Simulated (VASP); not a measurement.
Ga3N, 4 atoms in the cell. Symmetry: Pm-3m, No. 221, cubic system. The conventional cell has a = 3.942 Å, b = 3.942 Å, c = 3.942 Å, α = 90.00°, β = 90.00°, γ = 90.00°. Within 3.7 Å of Ga (site symmetry 4/mmm) lie 8 Ga at 2.79 Å and 4 N at 2.79 Å. Within 3.7 Å of N (site symmetry m-3m) lie 12 Ga at 2.79 Å. 

```yaml
Program: VASP 6.6.1
Task: single point
Functional: PBE
Potentials_or_basis: VASP PAW PBE potentials, release 64 (Ga_d, N)
Cutoff: 520 eV
k_mesh: 12 × 12 × 12
Occupations: gaussian, width 0.1 eV
Spin: no spin polarisation
Dipole_correction: no
Further_INCAR_settings: ALGO = Normal; EDIFF = 1e-06; NBANDS = 30
```

Potentials or basis: VASP PAW PBE potentials, release 64 (Ga_d, N).

Run with:

```sh
$ cat potpaw_PBE.64/Ga_d/POTCAR potpaw_PBE.64/N/POTCAR > POTCAR
$ mpirun -np 1 vasp_std > vasp.out
```

Hardware: 1 thread of Intel Xeon 8481C, on a shared host.

Q: How long does it take, and how much memory?

A: Run time: 2.1 min on 1 thread of Intel Xeon 8481C (shared host), peak memory 0.26 GiB. Counts: scf iterations 14, k points 84.
